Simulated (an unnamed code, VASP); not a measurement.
# Fe in VASP and in the unnamed code

INCAR

```
SYSTEM = Fe
PREC = Accurate
ENCUT = 520
EDIFF = 1E-6
ISMEAR = -1
SIGMA = 0.05
LREAL = .False.
LASPH = .True.
NELM = 150
ALGO = Normal
ISIF = 2
LWAVE = .False.
LCHARG = .True.
ISPIN = 2
MAGMOM = 0.768 0.768 -1.438 -1.438
LORBIT = 11
LMAXMIX = 4
GGA = RE
LELF = .True.
LVHAR = .True.
NBANDS = 28
```

KPOINTS

```
regular mesh
0
Gamma
  19 19 5
  0 0 0
```

Contents of POSCAR:

```
Fe
1.0
    2.4684614705      0.0000000000      0.0000000000
   -1.2342307353      2.1377503417      0.0000000000
    0.0000000000      0.0000000000      8.1196695754
Fe
4
Direct
    0.0000000000      1.0000000000      1.0000000000
    0.0000000000      1.0000000000      0.5000000000
    0.3333333333      0.6666666667      0.2500000000
    0.6666666667      0.3333333333      0.7500000000
```

Input for the unnamed code:

```yaml
crystal:
  lattice:
    - [2.4684614705, 0.0, 0.0]
    - [-1.2342307353, 2.1377503417, 0.0]
    - [0.0, 0.0, 8.1196695754]
  atoms:
    - { symbol: Fe, position: [0.0, 1.0, 1.0], spin: 0.768 }
    - { symbol: Fe, position: [0.0, 1.0, 0.5], spin: 0.768 }
    - { symbol: Fe, position: [0.3333333333, 0.6666666667, 0.25], spin: -1.438 }
    - { symbol: Fe, position: [0.6666666667, 0.3333333333, 0.75], spin: -1.438 }
hamiltonian:
  xc: revpbe
  pseudopotentials:
    kind: paw
    paw:
      Fe: "pseudopotentials/Fe.paw"
basis:
  ecutwfc: 420
  fft_grid_basis: typed
kpoints:
  mp_grid: { grid: [19, 19, 5], shift: [0, 0, 0] }
magnetization:
  spin_polarized: true
scf:
  occupations: { method: fermi_dirac, width: 0.05 }
```

Alike in both runs: task single point; functional revPBE; k mesh 19 × 19 × 5; occupations fermi-dirac, width 0.05 eV; collinear spin.

```csv
,VASP,unnamed code
version,VASP 6.6.1,unnamed code
potentials or method,"VASP PAW PBE potentials, release 64 (Fe)","plane waves (420 eV) with PAW, scalar-relativistic"
plane-wave cutoff (eV),520,420
valence electrons in the cell,32,64
```

The unnamed code gave:

| Item | Value |
| --- | --- |
| net moment per atom (μB) | 0.32 |
| size of the moment on the site where the two differ most (μB) | 0.80 |

Which values does VASP return?

net moment per atom (μB): 0.31; size of the moment on the site where the two differ most (μB): 0.86.

VASP's potentials were made for PBE, not for revPBE. Site moments also hang on the region over which each program counts them. VASP's potentials hold 32 valence electrons a cell and the unnamed code's 64, so a difference there can come from the potentials and not from the codes. The unnamed code's warnings: look outside group.
